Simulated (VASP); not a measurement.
Input of a VASP 6.6.1 run:

File INCAR:

```
SYSTEM = PbIBr
PREC     = Accurate       ! precision mode
ENCUT    = 400            ! plane-wave cutoff, eV
EDIFF    = 1E-6           ! SCF threshold, eV
ISMEAR   = 0              ! smearing method
SIGMA    = 0.05           ! smearing width, eV
LREAL    = .FALSE.        ! projectors in reciprocal space
LASPH    = .TRUE.         ! aspherical terms in the spheres
NELM     = 120            ! most SCF steps
ALGO     = Normal         ! electronic algorithm
ISIF     = 2              ! what is computed and relaxed
LWAVE    = .FALSE.        ! write WAVECAR
LCHARG   = .FALSE.        ! write CHGCAR
LDIPOL   = .TRUE.       
IDIPOL   = 3            
DIPOL    = 0.5 0.5 0.500
GGA      = PE             ! functional
IVDW     = 12             ! dispersion correction
NBANDS   = 21             ! bands
GGA_COMPAT= .FALSE.      
NELMDL   = -8
```

KPOINTS

```
Automatic mesh
0
G
  12 12 1
  0 0 0
```

The input POSCAR:

```
PbIBr
1.0
    3.5655337600      0.0000000000      0.0000000000
   -1.7827668800      3.0878428100      0.0000000000
    0.0000000000      0.0000000000     23.3474009552
Pb Br I
1 1 1
Direct
    0.0000000000      0.0000000000      0.5000000000
    0.3333333300      0.6666666700      0.5716868006
    0.3333333300      0.6666666700      0.4283131994
```

Potentials or basis: VASP PAW PBE potentials, release 64 (Pb_d, Br, I).

Run with:

```bash
$ cat potpaw_PBE.64/Pb_d/POTCAR potpaw_PBE.64/Br/POTCAR potpaw_PBE.64/I/POTCAR > POTCAR
$ mpirun -np 1 vasp_std > vasp.out
```

**Question.** Estimate the largest force.

**Answer.** 8.685 eV/Å.

**Question.** What does it give for the band gap on the k mesh?

**Answer.** 0.84 eV (least direct gap 1.86 eV).

**Question.** Estimate the dispersion energy per atom.

**Answer.** -0.327 eV.

Forces in eV/Å, atoms in the order of the input:
```
Pb   0.000  0.000  3.415
Br   0.000  0.000  5.270
I    0.000  0.000 -8.685
```

Caveat: spin-orbit coupling is left out, which moves the levels of the heavy elements.

Run time: the PBE+D3(BJ) single point behind this (3 atoms in its input) took 1.9 min of wall time on one MPI rank of Intel Xeon 8481C. The host was shared with other jobs, which can slow a run.
